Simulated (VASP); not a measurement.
Runs of VASP 6.6.1 on Y. The structure is that of space group Fm-3m (No. 225), or close to it. The cells are those of the table. This isn't the form of Y at room conditions, which is hcp.

```tsv
task	cell	gap on the mesh (eV)	pressure (GPa)
single point	a = 3.147 Å, angles 60.0°, 1 atom	none	19.6
single point	a = 2.864 Å, angles 60.0°, 1 atom	none	59.8
relaxation of cell and atoms	relaxed to 40 GPa from a = 3.599 Å, angles 60.0°, 1 atom	none	40.0
single point	a = 2.973 Å, angles 60.0°, 1 atom	none	(a)
single point	a = 3.466 Å, angles 60.0°, 1 atom	none	-0.2
```

Alike in all rows: level LDA; potentials or basis VASP PAW LDA potentials, release 64 (Y_sv); no spin polarisation; k mesh 8 × 8 × 8; cutoff (eV) 500; smearing methfessel-paxton 0.05 eV.

Task: Fill in the values left out.

Result: (a) 39.5.

Caveats: the cell stands under pressure (at least some runs); the cell is relaxed towards a set pressure, so the run minimises the enthalpy, not the energy (at least some runs).

A k mesh can miss the band edges, and the runs leave out spin-orbit coupling on Y.

A gap of «none» marks levels without a gap at the run's occupations.

Wall time of the runs: LDA single point (4 runs), 16 to 27 s each; LDA cell relaxation, 3.2 min. They ran on one MPI rank of Intel Xeon 8259CL. Launch command: `mpirun -np 1 vasp_std > vasp.out`. Each time covers all that its run computed. The hosts were shared, so the times are rough.
